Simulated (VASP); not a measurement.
# Cd5B3O9F (Cm) in VASP: electric field gradients with PBE

Aim: the electric field gradients of Cd5B3O9F with PBE.

Everything below comes from runs of VASP 6.6.1. Logs are shortened: lines on timing, memory, paths and dates and some standing lists are left out, and cuts for length are marked.

### Step 1. The cell of the first run

The structure is monoclinic, space group Cm (No. 8). The conventional cell has a = 8.137 Å, b = 16.124 Å, c = 3.481 Å, α = 90.00°, β = 100.06°, γ = 90.00°. Cd (site symmetry m) has 4 O at 2.23 to 2.37 Å and 2 F at 2.35 to 2.45 Å within 2.9 Å. Cd (site symmetry 1) has 5 O at 2.26 to 2.34 Å and 1 F at 2.43 Å and 1 B at 3.01 Å within 3.1 Å. Within 3.9 Å of Cd (site symmetry 1) lie 10 O at 2.30 to 3.88 Å and 5 B at 2.77 to 3.39 Å and 7 Cd at 3.48 to 3.86 Å. Within 1.9 Å of B (site symmetry 1) lie 3 O at 1.39 to 1.41 Å. Within 1.9 Å of B (site symmetry m) lie 3 O at 1.38 to 1.40 Å. O (site symmetry 1) has 1 B at 1.39 Å within 1.9 Å. O (site symmetry 1) has 1 B at 1.40 Å within 1.9 Å. O (site symmetry 1) has 1 B at 1.41 Å within 1.9 Å.

### Step 2. Electric field gradients, PBE (12.49 Å³/atom)

File INCAR:

```
ALGO = Normal
EDIFF = 1E-8
ENCUT = 520
GGA = PE
ISIF = 2
ISMEAR = -1
LASPH = T
LCHARG = F
LEFG = T
LREAL = Auto
LWAVE = F
NBANDS = 80
NELM = 60
PREC = Accurate
SIGMA = 0.02
```

File KPOINTS:

```
k-points
0
Gamma
  3 3 6
```

File POSCAR:

```
Cd5B3O9F
1.0
    4.0683887328     -8.0620447446      0.0000000000
    4.0683887328      8.0620447446      0.0000000000
   -0.6080817600      0.0000000000      3.4276098294
Cd B O F
5 3 9 1
Direct
    0.2463066600      0.2463066600      0.7898854991
    0.9724248723      0.7350095703      0.0745607683
    0.7350095703      0.9724248723      0.0745607683
    0.6518435147      0.2985605386      0.4173557632
    0.2985605386      0.6518435147      0.4173557632
    0.9595246398      0.3532920015      0.8339291004
    0.3532920015      0.9595246398      0.8339291004
    0.5970520804      0.5970520804      0.4660631191
    0.8957556346      0.4406625945      0.0304343915
    0.4406625945      0.8957556346      0.0304343915
    0.7586687669      0.6079614218      0.5122269164
    0.6079614218      0.7586687669      0.5122269164
    0.1509323179      0.4398504981      0.8502950462
    0.4398504981      0.1509323179      0.8502950462
    0.4245125345      0.4245125345      0.3714438883
    0.8257516068      0.1739199798      0.6271983485
    0.1739199798      0.8257516068      0.6271983485
    0.0403907678      0.0403907678      0.1847068246
```

Potentials or basis: VASP PAW PBE potentials, release 64 (Cd, B, O, F).

On the command line:

```sh
> cat potpaw_PBE.64/Cd/POTCAR potpaw_PBE.64/B/POTCAR potpaw_PBE.64/O/POTCAR potpaw_PBE.64/F/POTCAR > POTCAR
> mpirun -np 1 vasp_std > vasp.out
```

OUTCAR:

```text
EDIFF = 1E-8
   ENCUT = 520
   GGA = PE
   ISIF = 2
   ISMEAR = -1
   LASPH = T
   LREAL = Auto
   NELM = 60
   PREC = Accurate

 ion  position               nearest neighbor table
   1  0.246  0.246  0.790-  15 2.23  15 2.27  18 2.35  13 2.37  14 2.37  18 2.45   5 3.76   4 3.76

   2  0.972  0.735  0.075-  17 2.26  17 2.30  11 2.30   9 2.30  11 2.34  18 2.43   5 3.59   4 3.61
                             4 3.62
   3  0.735  0.972  0.075-  16 2.26  16 2.30  12 2.30  10 2.30  12 2.34  18 2.43   4 3.59   5 3.61
                             5 3.62
   4  0.652  0.299  0.417-  14 2.30  11 2.33  14 2.33   9 2.39  16 2.51   9 2.55   6 2.77   3 3.59
                             2 3.61   2 3.62   1 3.76
   5  0.299  0.652  0.417-  13 2.30  12 2.33  13 2.33  10 2.39  17 2.51  10 2.55   7 2.77   2 3.59
                             3 3.61   3 3.62   1 3.76
   6  0.960  0.353  0.834-   9 1.39  16 1.40  13 1.41   4 2.77
   7  0.353  0.960  0.834-  10 1.39  17 1.40  14 1.41   5 2.77
   8  0.597  0.597  0.466-  15 1.38  12 1.40  11 1.40
   9  0.896  0.441  0.030-   6 1.39   2 2.30   4 2.39   4 2.55
  10  0.441  0.896  0.030-   7 1.39   3 2.30   5 2.39   5 2.55
  11  0.759  0.608  0.512-   8 1.40   2 2.30   4 2.33   2 2.34
  12  0.608  0.759  0.512-   8 1.40   3 2.30   5 2.33   3 2.34
  13  0.151  0.440  0.850-   6 1.41   5 2.30   5 2.33   1 2.37
  14  0.440  0.151  0.850-   7 1.41   4 2.30   4 2.33   1 2.37
  15  0.425  0.425  0.371-   8 1.38   1 2.23   1 2.27
  16  0.826  0.174  0.627-   6 1.40   3 2.26   3 2.30   4 2.51
  17  0.174  0.826  0.627-   7 1.40   2 2.26   2 2.30   5 2.51
  18  0.040  0.040  0.185-   1 2.35   2 2.43   3 2.43   1 2.45

  LATTYP: Found a base centered monoclinic cell.
 ALAT       =     8.1367774656
 B/A-ratio  =     1.9816308800
 C/A-ratio  =     0.4278267345
 COS(beta)  =    -0.1746793705

  Lattice vectors:

 A1 = (   4.0683887328,  -8.0620447446,   0.0000000000)
 A2 = (   4.0683887328,   8.0620447446,   0.0000000000)
 A3 = (  -0.6080817600,   0.0000000000,   3.4276098294)

Analysis of symmetry for initial positions (statically):
=====================================================================
 Subroutine PRICEL returns:
 Original cell was already a primitive cell.

 Routine SETGRP: Setting up the symmetry group for a
 base centered monoclinic supercell.

 Subroutine GETGRP returns: Found  2 space group operations
 (whereof  2 operations were pure point group operations)
 out of a pool of  4 trial point group operations.

The static configuration has the point symmetry C_1h.

Analysis of symmetry for dynamics (positions and initial velocities):
=====================================================================
 Subroutine PRICEL returns:
 Original cell was already a primitive cell.

 Routine SETGRP: Setting up the symmetry group for a
 base centered monoclinic supercell.

 Subroutine GETGRP returns: Found  2 space group operations
 (whereof  2 operations were pure point group operations)
 out of a pool of  4 trial point group operations.

The dynamic configuration has the point symmetry C_1h.

 Subroutine INISYM returns: Found  2 space group operations
 (whereof  2 operations are pure point group operations),
 and found     1 'primitive' translations

----------------------------------------------------------------------------------------

                                     Primitive cell

  volume of cell :     224.8480

  direct lattice vectors                    reciprocal lattice vectors
     4.068388733 -8.062044745  0.000000000     0.122898777 -0.062019006  0.021803096
     4.068388733  8.062044745  0.000000000     0.122898777  0.062019006  0.021803096
    -0.608081760  0.000000000  3.427609829     0.000000000  0.000000000  0.291748492

  length of vectors
     9.030412634  9.030412634  3.481130933     0.139376617  0.139376617  0.291748492

  position of ions in fractional coordinates (direct lattice)
     0.246306660  0.246306660  0.789885499
     0.972424872  0.735009570  0.074560768
     0.735009570  0.972424872  0.074560768
     0.651843515  0.298560539  0.417355763
     0.298560539  0.651843515  0.417355763
[... 110 lines left out ...]
   TEBEG  =    0.0;   TEEND  =   0.0 temperature during run
   PSTRESS=    0.0 pullay stress
   NELECT =     130.0000    total number of electrons
   NUPDOWN=      -1.0000    fix difference up-down
   EMIN   =  10.00;   EMAX   =-10.00  energy-range for DOS
   EFERMI =   0.00;   METHOD = LEGACY
   ISMEAR =    -1;   SIGMA  =   0.02  broadening in eV -4-tet -1-fermi 0-gaus
   EFERMI_NEDOS =   21; number of points for ismear=-14 and -15
   IALGO  =     38    algorithm
   IMIX   =      4    mixing-type and parameters
     AMIX     =   0.40;   BMIX     =  1.00
     AMIX_MAG =   1.60;   BMIX_MAG =  1.00
  volume/ion in A,a.u.               =      12.49        84.30
  Fermi-wavevector in a.u.,A,eV,Ry     =   1.363828  2.577261 25.307202  1.860027
  Thomas-Fermi vector in A             =   2.490197
   LORBIT       =      0    0 simple, 1 ext, 2 COOP (PROOUT), +10 PAW based schemes
   GGA     = PE    functional components
   LHFCALC =     F    Hartree Fock is set to
   AEXX    =    0.0000 exact exchange contribution
   IVDW    =     0    specifies the selected vdW correction
   LEPSILON=     F    determine dielectric tensor
   LRPA    =     F    only Hartree local field effects (RPA)
 non-spin polarized calculation
  energy-cutoff  :      520.00
  volume of cell :      224.85
 maximum number of plane-waves:      6075
 NGX is ok and might be reduce to    70

 number of electron     130.0000007 magnetization

 Free energy of the ion-electron system (eV)
  ---------------------------------------------------
  ext. energy  EPLUGINS =         0.00000000
  ---------------------------------------------------
  free energy    TOTEN  =      -101.79616402 eV

  energy without entropy =     -101.79616402  energy(sigma->0) =     -101.79616402

 E-fermi :   1.3215     XC(G=0): -10.4208

 val. band max:        0.8188377586   @ k =   0.3333   0.0000   0.1667
 cond. band min:       2.4235151291   @ k =   0.0000   0.0000   0.0000
 fundamental gap:      1.6046773706
 Fermi energy:         1.3214656195

 k-point     1 :       0.0000    0.0000    0.0000
  band No.  band energies     occupation
      1     -21.1649      2.00000
      2     -18.0266      2.00000
      3     -17.7862      2.00000
      4     -17.7656      2.00000
      5     -16.7104      2.00000
      6     -16.6645      2.00000
[... 1589 lines left out ...]
     76       9.0837      0.00000
     77       9.1996      0.00000
 [bands above 77 left out]

------------------------ aborting loop because EDIFF is reached ----------------------------------------

  FORCE on cell =-STRESS in cart. coord.  units (eV):
  Direction    XX          YY          ZZ          XY          YZ          ZX
  --------------------------------------------------------------------------------------
  -------------------------------------------------------------------------------------
  Total       -0.7134996     -0.8142025      0.9357002      0.0000000      0.0000000     -0.3976136
  in kB       -5.0841141     -5.8016831      6.6674270      0.0000000      0.0000000     -2.8332360
  external PRESSURE =      -1.4061234 kB  Pullay stress =       0.0000000 kB

 VOLUME and BASIS-vectors are now :
 -----------------------------------------------------------------------------
  energy-cutoff  :      520.00
  volume of cell :      224.85
      direct lattice vectors                 reciprocal lattice vectors
     4.068388733 -8.062044745  0.000000000     0.122898777 -0.062019006  0.021803096
     4.068388733  8.062044745  0.000000000     0.122898777  0.062019006  0.021803096
    -0.608081760  0.000000000  3.427609829     0.000000000  0.000000000  0.291748492

 POSITION                                       TOTAL-FORCE (eV/Angst)
 -----------------------------------------------------------------------------------
      1.52383      0.00000      2.70742         0.065973      0.000000      0.028684
      6.90117     -1.91405      0.25557        -0.025782     -0.043107      0.003827
      6.90117      1.91405      0.25557        -0.025782      0.043107      0.003827
      3.61283     -2.84818      1.43053         0.024665      0.004590     -0.002219
      3.61283      2.84818      1.43053         0.024665     -0.004590     -0.002219
      4.83395     -4.88747      2.85838        -0.027200      0.034878      0.010128
[... 10 lines left out ...]
      3.68566      5.25510      2.14979         0.287345     -0.100875      0.205790
      0.21633      0.00000      0.63310         0.017188      0.000000     -0.017292
 -----------------------------------------------------------------------------------
    total drift:                               -0.002361     -0.000000     -0.006517

  FREE ENERGIE OF THE ION-ELECTRON SYSTEM (eV)
  ---------------------------------------------------
  free  energy   TOTEN  =      -101.7961640150 eV

  energy  without entropy=     -101.7961640150  energy(sigma->0) =     -101.79616402

 Electric field gradients (V/A^2)
---------------------------------------------------------------------
 ion       V_xx      V_yy      V_zz      V_xy      V_xz      V_yz
---------------------------------------------------------------------
   1      23.781   -11.435   -12.346     0.000    32.595     0.000
   2      -1.803    45.239   -43.436    13.643    -0.873     6.059
   3      -1.803    45.239   -43.436   -13.643    -0.873    -6.059
   4     -19.191    39.613   -20.422     5.939     0.048     6.782
   5     -19.191    39.613   -20.422    -5.939     0.048    -6.782
   6      -8.941    -6.895    15.836     8.094   -14.334   -18.663
[... 10 lines left out ...]
  17      11.095   -38.994    27.899   -45.574    25.451    16.365
  18      20.774   -18.011    -2.763     0.000     2.637     0.000
---------------------------------------------------------------------

 Electric field gradients after diagonalization (V/A^2)
 (convention: |V_zz| > |V_xx| > |V_yy|)
----------------------------------------------------------------------
 ion       V_xx      V_yy      V_zz     asymmetry (V_yy - V_xx)/ V_zz
----------------------------------------------------------------------
   1     -31.548   -11.435    42.983       0.468
   2     -43.928    -5.322    49.251       0.784
   3     -43.928    -5.322    49.251       0.784
   4     -21.405   -19.545    40.950       0.045
   5     -21.405   -19.545    40.950       0.045
   6     -17.381   -15.430    32.811       0.059
[... 10 lines left out ...]
  17      49.843    23.456   -73.298       0.360
  18     -18.011    -3.055    21.065       0.710
----------------------------------------------------------------------

           NMR quadrupolar parameters

 Cq : quadrupolar parameter    Cq=e*Q*V_zz/h
 eta: asymmetry parameters     (V_yy - V_xx)/ V_zz
 Q  : nuclear electric quadrupole moment in mb (millibarn)
----------------------------------------------------------------------
 ion       Cq(MHz)       eta       Q (mb)
----------------------------------------------------------------------
   1       0.104       0.468       1.000
   2       0.119       0.784       1.000
   3       0.119       0.784       1.000
   4       0.099       0.045       1.000
   5       0.099       0.045       1.000
   6       0.079       0.059       1.000
[... 10 lines left out ...]
  17      -0.177       0.360       1.000
  18       0.051       0.710       1.000
----------------------------------------------------------------------
```

It took 29 min on 1 thread of AMD EPYC (Zen 3), shared host; peak memory 0.48 GiB.

What came out:

| Quantity | Value |
| --- | --- |
| Free energy | -101.7962 eV |
| Pressure | -0.1 GPa |
| Largest force | 0.395 eV/Å |
| Band gap on the k mesh | 1.60 eV (least direct gap 1.66 eV) |
| Largest electric field gradient by atom | Cd +43.0, +49.3, +41.0 (each value once); B +32.8, +33.0 (each value once); O -49.3, -46.0, -36.2, -85.1, -73.3 (each value once); F +21.1 V/Å² |

Forces on the atoms (eV/Å):
```
Cd   0.066  0.000  0.029
Cd  -0.026 -0.043  0.004
Cd  -0.026  0.043  0.004
Cd   0.025  0.005 -0.002
Cd   0.025 -0.005 -0.002
B   -0.027  0.035  0.010
B   -0.027 -0.035  0.010
B   -0.047  0.000 -0.010
O   -0.016 -0.326 -0.223
O   -0.016  0.326 -0.223
O   -0.174  0.298 -0.048
O   -0.174 -0.298 -0.048
O   -0.277  0.228  0.000
O   -0.277 -0.228  0.000
O    0.381  0.000  0.104
O    0.287  0.101  0.206
O    0.287 -0.101  0.206
F    0.017  0.000 -0.017
```

Stress tensor (GPa, compression positive):
```
-0.51  0.00 -0.28
 0.00 -0.58  0.00
-0.28  0.00  0.67
```

Levels at points of the mesh, in eV from the valence-band top:
| k point | band 61 | band 62 | band 63 | band 64 | band 65 | band 66 | band 67 | band 68 | band 69 | band 70 |
| --- | --- | --- | --- | --- | --- | --- | --- | --- | --- | --- |
| (0.00, 0.00, 0.00) | -0.60 | -0.54 | -0.45 | -0.31 | -0.06 | 1.60 | 4.42 | 4.84 | 4.85 | 5.11 |
| (0.00, 0.00, 0.50) | -0.81 | -0.64 | -0.48 | -0.12 | -0.06 | 4.67 | 5.03 | 5.46 | 5.54 | 5.93 |

Electric field gradients, principal values (V/Å²):
```tsv
atom	least	middle	greatest (by size)
1 Cd	-11.435	-31.548	42.983
2 Cd	-5.322	-43.928	49.251
3 Cd	-5.322	-43.928	49.251
4 Cd	-19.545	-21.405	40.950
5 Cd	-19.545	-21.405	40.950
6 B	-15.430	-17.381	32.811
7 B	-15.430	-17.381	32.811
8 B	-15.788	-17.214	33.002
9 O	1.620	47.669	-49.289
10 O	1.620	47.669	-49.289
11 O	7.124	38.916	-46.040
12 O	7.124	38.916	-46.040
13 O	0.453	35.733	-36.186
14 O	0.453	35.733	-36.186
15 O	23.471	61.611	-85.082
16 O	23.456	49.843	-73.298
17 O	23.456	49.843	-73.298
18 F	-3.055	-18.011	21.065
```

Caveat: without QUAD_EFG the Cq values of the log hold for a quadrupole moment of 1 mb, not for the nuclei.
